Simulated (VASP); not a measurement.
# TaN (P6_3/mmc) in VASP: a series of runs, part 2 of 2

VASP 6.6.1. The steps go on from the part before.

### Step 4. Relaxation of cell and atoms, LDA

This run uses another cell than the first one, of 10.39 Å³/atom.

INCAR reads:

```
PREC = Accurate
ENCUT = 600
EDIFF = 1E-7
ISMEAR = 0
SIGMA = 0.1
LREAL = F
LASPH = T
NELM = 80
ALGO = Normal
ISIF = 3
LWAVE = F
LCHARG = F
GGA = CA
IBRION = 2
NSW = 100
EDIFFG = -0.005
```

KPOINTS reads:

```
regular mesh
0
Gamma
  18 18 8
```

POSCAR reads:

```
TaN
1.0
    2.8727670490      0.0000000000      0.0000000000
   -1.4363835245      2.4878892436      0.0000000000
    0.0000000000      0.0000000000      5.8136402979
Ta N
2 2
Direct
    0.0000000000      0.0000000000      0.0000000000
    0.0000000000      0.0000000000      0.5000000000
    0.3333333333      0.6666666667      0.2500000000
    0.6666666667      0.3333333333      0.7500000000
```

Potentials or basis: VASP PAW LDA potentials, release 64 (Ta_pv, N).

Started as:

```console
$ cat potpaw_LDA.64/Ta_pv/POTCAR potpaw_LDA.64/N/POTCAR > POTCAR
$ mpirun -np 1 vasp_std > vasp.out
```

OUTCAR:

```text
PREC = Accurate
   ENCUT = 600
   EDIFF = 1E-7
   ISMEAR = 0
   LREAL = F
   LASPH = T
   NELM = 80
   ISIF = 3
   GGA = CA
   IBRION = 2
   NSW = 100
   EDIFFG = -0.005

 ion  position               nearest neighbor table
   1  0.000  0.000  0.000-   3 2.21   4 2.21   4 2.21   3 2.21   4 2.21   3 2.21   2 2.91   2 2.91

   2  0.000  0.000  0.500-   3 2.21   4 2.21   4 2.21   3 2.21   4 2.21   3 2.21   1 2.91   1 2.91

   3  0.333  0.667  0.250-   1 2.21   2 2.21   1 2.21   2 2.21   1 2.21   2 2.21
   4  0.667  0.333  0.750-   1 2.21   2 2.21   1 2.21   2 2.21   1 2.21   2 2.21

  LATTYP: Found a hexagonal cell.
 ALAT       =     2.8727670490
 C/A-ratio  =     2.0237075261

  Lattice vectors:

 A1 = (   2.8727670490,   0.0000000000,   0.0000000000)
 A2 = (  -1.4363835245,   2.4878892436,   0.0000000000)
[... 342 lines left out ...]
  free energy    TOTEN  =       -48.62491529 eV

  energy without entropy =      -48.61965282  energy(sigma->0) =      -48.62228405

 E-fermi :   8.4411     XC(G=0): -13.7498

 val. band max:        8.4381269791   @ k =   0.2222   0.1667   0.3750
 cond. band min:       8.4458162374   @ k =   0.1111  -0.0000   0.2500
 fundamental gap:      0.0076892583
 Fermi energy:         8.4410728047

 k-point     1 :       0.0000    0.0000    0.0000
  band No.  band energies     occupation
      1     -26.9853      2.00000
      2     -26.0918      2.00000
      3     -25.8063      2.00000
      4     -25.8063      2.00000
      5     -25.7328      2.00000
      6     -25.7328      2.00000
[... 541 lines left out ...]
     19      13.0586      0.00000
     20      13.3600      0.00000

 [... further k-points ...]

------------------------ aborting loop because EDIFF is reached ----------------------------------------

  FORCE on cell =-STRESS in cart. coord.  units (eV):
  Direction    XX          YY          ZZ          XY          YZ          ZX
  --------------------------------------------------------------------------------------
  -------------------------------------------------------------------------------------
  Total        0.0171302      0.0171302     -0.0035744      0.0000000     -0.0000000      0.0000000
  in kB        0.6567299      0.6567299     -0.1370359      0.0000000     -0.0000000      0.0000000
  external PRESSURE =       0.3921413 kB  Pullay stress =       0.0000000 kB
[... 19 lines left out ...]
  FREE ENERGIE OF THE ION-ELECTRON SYSTEM (eV)
  ---------------------------------------------------
  free  energy   TOTEN  =       -48.6249152919 eV

  energy  without entropy=      -48.6196528154  energy(sigma->0) =      -48.62228405

 reached required accuracy - stopping structural energy minimisation
```

OSZICAR:

```text
N       E                     dE             d eps       ncg     rms          rms(c)
DAV:   1     0.286628612924E+03    0.28663E+03   -0.19534E+04  7400   0.188E+03
DAV:   2    -0.379668960256E+02   -0.32460E+03   -0.31367E+03  8668   0.483E+02
DAV:   3    -0.536093135872E+02   -0.15642E+02   -0.15164E+02  9148   0.944E+01
[... 40 lines left out ...]
       N       E                     dE             d eps       ncg     rms          rms(c)
DAV:   1    -0.486249348204E+02   -0.21000E-04   -0.10649E-03  7444   0.277E-01    0.262E-02
DAV:   2    -0.486249201406E+02    0.14680E-04   -0.26930E-05  8568   0.426E-02    0.130E-02
DAV:   3    -0.486249152984E+02    0.48423E-05   -0.93305E-06  9364   0.231E-02    0.452E-03
DAV:   4    -0.486249152919E+02    0.64351E-08   -0.35740E-07  7952   0.459E-03
   5 F= -.48624915E+02 E0= -.48622284E+02  d E =-.147101E-05
```

It took 17 min on 1 thread of AMD EPYC 7R43 (Zen 3), shared host; peak memory 0.25 GiB.

Results:

```yaml
Free_energy: -48.6249 eV
Relaxed_volume: 10.45 Å³/atom
Relaxed_cell: a = 2.877 Å, b = 2.877 Å, c = 5.830 Å, α = 90.00°, β = 90.00°, γ = 120.00°
Space_group_after_relaxing_to_0.1_Å: P6_3/mmc (No. 194)
Energy_gained_by_relaxing: 0.5 meV/atom
Ionic_steps: 5
Pressure_after_relaxing: 0.0 GPa
Band_gap_on_the_k_mesh: zero (bands 16 and 17 overlap by 1.04 eV)
```

The path:
| step | energy change (eV) | largest force (eV/Å) | pressure (GPa) | volume (Å³) |
| --- | --- | --- | --- | --- |
| 1 | 0.0000 | 0.0000 | 2.28 | 41.55 |
| 2 | 0.0102 | 0.0000 | -5.63 | 42.44 |
| 3 | -0.0019 | 0.0000 | -0.03 | 41.80 |
| 4 | -0.0019 | 0.0000 | 0.01 | 41.80 |
| 5 | -0.0019 | 0.0000 | 0.04 | 41.79 |

Final structure:
```yaml
crystal:
  lattice:
    - [2.87691, 0.00000, 0.00000]
    - [-1.43846, 2.49148, 0.00000]
    - [0.00000, 0.00000, 5.83043]
  atoms:
    - { symbol: Ta, position: [0.00000, 0.00000, 0.00000] }
    - { symbol: Ta, position: [0.00000, 0.00000, 0.50000] }
    - { symbol: N, position: [0.33333, 0.66667, 0.25000] }
    - { symbol: N, position: [0.66667, 0.33333, 0.75000] }
```

Caveat: spin-orbit coupling is left out, which moves the levels of the heavy elements.

### Step 5. Relaxation of cell and atoms, LDA, target pressure 5 GPa, at which the enthalpy is minimised

This run uses another cell than the first one, of 10.40 Å³/atom.

INCAR reads:

```
SYSTEM = TaN
PREC = Accurate
ENCUT = 600
EDIFF = 1E-6
ISMEAR = -1
SIGMA = 0.15
LREAL = .FALSE.
LASPH = .TRUE.
NELM = 80
ALGO = Normal
ISIF = 3
LWAVE = .FALSE.
LCHARG = .FALSE.
IBRION = 2
NSW = 80
EDIFFG = -0.001
PSTRESS = 50.0
```

KPOINTS reads:

```
Automatic mesh
0
G
  18 18 8
  0 0 0
```

POSCAR reads:

```
TaN
1.0
    2.8742696507      0.0000000000      0.0000000000
   -1.4371348254      2.4891905348      0.0000000000
    0.0000000000      0.0000000000      5.8150136131
Ta N
2 2
Direct
    0.0000000000      0.0000000000      0.0000000000
    0.0000000000      0.0000000000      0.5000000000
    0.3333333333      0.6666666667      0.2500000000
    0.6666666667      0.3333333333      0.7500000000
```

Started as:

```console
$ cat potpaw_LDA.64/Ta_pv/POTCAR potpaw_LDA.64/N/POTCAR > POTCAR
$ mpirun -np 1 vasp_std > vasp.out
```

It took 33 min on 1 thread of AMD EPYC 7R43 (Zen 3), shared host; peak memory 0.25 GiB.

Results (log left out):

* Free energy: -48.6507 eV
* Relaxed volume: 10.32 Å³/atom
* Relaxed cell: a = 2.866 Å, b = 2.866 Å, c = 5.803 Å, α = 90.00°, β = 90.00°, γ = 120.00°
* Space group after relaxing (to 0.1 Å): P6_3/mmc (No. 194)
* Energy change on relaxing (the run minimises the enthalpy): +1.8 meV/atom
* Ionic steps: 12
* Pressure after relaxing: 5.0 GPa
* Band gap on the k mesh: zero (bands 16 and 17 overlap by 1.05 eV)

The path:
```csv
step,energy change (eV),largest force (eV/Å),pressure (GPa),volume (Å³)
1,0.0000,0.0000,1.94,41.60
2,0.0564,0.0000,13.62,40.42
3,0.0070,0.0000,4.96,41.28
4,0.0072,0.0000,5.04,41.27
5,0.0074,0.0000,5.04,41.27
6,0.0073,0.0000,5.04,41.27
7,0.0073,0.0000,5.04,41.27
8,0.0073,0.0000,5.04,41.27
9,0.0073,0.0000,5.03,41.27
10,0.0073,0.0000,5.03,41.27
11,0.0069,0.0000,4.94,41.28
12,0.0072,0.0000,5.00,41.27
```

Final structure:
```yaml
crystal:
  lattice:
    - [2.86573, 0.00000, 0.00000]
    - [-1.43286, 2.48179, 0.00000]
    - [0.00000, 0.00000, 5.80308]
  atoms:
    - { symbol: Ta, position: [0.00000, 0.00000, 0.00000] }
    - { symbol: Ta, position: [0.00000, 0.00000, 0.50000] }
    - { symbol: N, position: [0.33333, 0.66667, 0.25000] }
    - { symbol: N, position: [0.66667, 0.33333, 0.75000] }
```

Levels at points of the mesh, in eV from the Fermi level:
```tsv
k point	band 14	band 15	band 16	band 17	band 18	band 19
(0.00, 0.00, 0.00)	-2.00	-2.00	-0.28	-0.28	0.55	0.55
(0.50, 0.00, 0.00)	-3.98	-2.81	-2.27	3.00	4.42	5.19
(0.00, 0.00, 0.50)	-4.03	-0.70	-0.70	1.04	1.04	1.04
(0.50, 0.00, 0.50)	-4.52	-2.30	-2.30	4.22	4.22	5.12
```

Caveat: the cell is relaxed towards a set pressure, so the run minimises the enthalpy, not the energy; spin-orbit coupling is left out, which moves the levels of the heavy elements. Zero-point motion and thermal expansion aren't in these numbers.

### Step 6. The runs side by side

| task | cell | cutoff (eV) | smearing | gap on the mesh (eV) | pressure (GPa) |
| --- | --- | --- | --- | --- | --- |
| single point | a = 2.860, b = 2.860, c = 5.794 Å, angles 90.0, 90.0, 120.0°, 4 atoms | 520 | fermi-dirac 0.15 eV | none | 7.1 |
| single point | a = 2.872, b = 2.872, c = 5.821 Å, angles 90.0, 90.0, 120.0°, 4 atoms | 520 | gaussian 0.1 eV | none | 2.0 |
| relaxation of cell and atoms | relaxed from a = 2.873, b = 2.873, c = 5.814 Å, angles 90.0, 90.0, 120.0°, 4 atoms | 600 | gaussian 0.1 eV | none | 0.0 |
| relaxation of cell and atoms | relaxed to 5 GPa from a = 2.874, b = 2.874, c = 5.815 Å, angles 90.0, 90.0, 120.0°, 4 atoms | 600 | fermi-dirac 0.15 eV | none | 5.0 |

Alike in all rows: level LDA; potentials or basis VASP PAW LDA potentials, release 64 (Ta_pv, N); no spin polarisation; k mesh 18 × 18 × 8.

Caveats: spin-orbit coupling is left out, which moves the levels of the heavy elements; the cell stands under pressure (at least some runs); the cell is relaxed towards a set pressure, so the run minimises the enthalpy, not the energy (at least some runs).

Total energies depend on the potentials used, so only differences within one code and one set of settings carry meaning.
